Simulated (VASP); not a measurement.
Here is a VASP 6.6.1 calculation.

The input INCAR:

```
SYSTEM = GaSb
PREC = Accurate
ENCUT = 400
EDIFF = 1E-6
ISMEAR = 0
SIGMA = 0.01
LREAL = .FALSE.
LASPH = .TRUE.
NELM = 120
ALGO = Normal
ISIF = 2
LWAVE = .FALSE.
LCHARG = .TRUE.
LDIPOL = .TRUE.
IDIPOL = 3
DIPOL = 0.5 0.5 0.500
GGA = PE
IVDW = 12
LELF = .TRUE.
LVHAR = .TRUE.
LVACPOTAV = .TRUE.
NBANDS = 16
GGA_COMPAT = .FALSE.
NELMDL = -8
```

File KPOINTS:

```
regular mesh
0
G
  9 9 1
  0 0 0
```

POSCAR

```
GaSb
1.0
    4.1900000000      0.0000000000      0.0000000000
   -2.0950000000      3.6286464419      0.0000000000
    0.0000000000      0.0000000000     28.0000000000
Ga Sb
1 1
Direct
    0.3333333333      0.6666666667      0.5161964286
    0.6666666667      0.3333333333      0.4838035714
```

Potentials or basis: VASP PAW PBE potentials, release 64 (Ga_d, Sb).

The run is started by

```bash
$ cat potpaw_PBE.64/Ga_d/POTCAR potpaw_PBE.64/Sb/POTCAR > POTCAR
$ mpirun -np 1 vasp_std > vasp.out
```

Problem. What does it give for the largest force?

Solution. 0.364 eV/Å.

Problem. What does it give for the band gap on the k mesh?

Solution. 0.47 eV (least direct gap 1.19 eV).

Problem. Estimate the dispersion energy per atom.

Solution. -0.153 eV.

Forces in eV/Å, atoms in the order of the input:
```
Ga   0.000  0.000 -0.364
Sb   0.000  0.000  0.364
```

Caveat: semilocal functionals underestimate gaps, and a narrow one can read as zero; spin-orbit coupling is left out, which moves the levels of the heavy elements.

Time and hardware: the PBE+D3(BJ) single point behind this (2 atoms in its input) took 2.6 min of wall time on one MPI rank of AMD EPYC (Zen 3). The host was shared with other jobs, which can slow a run.
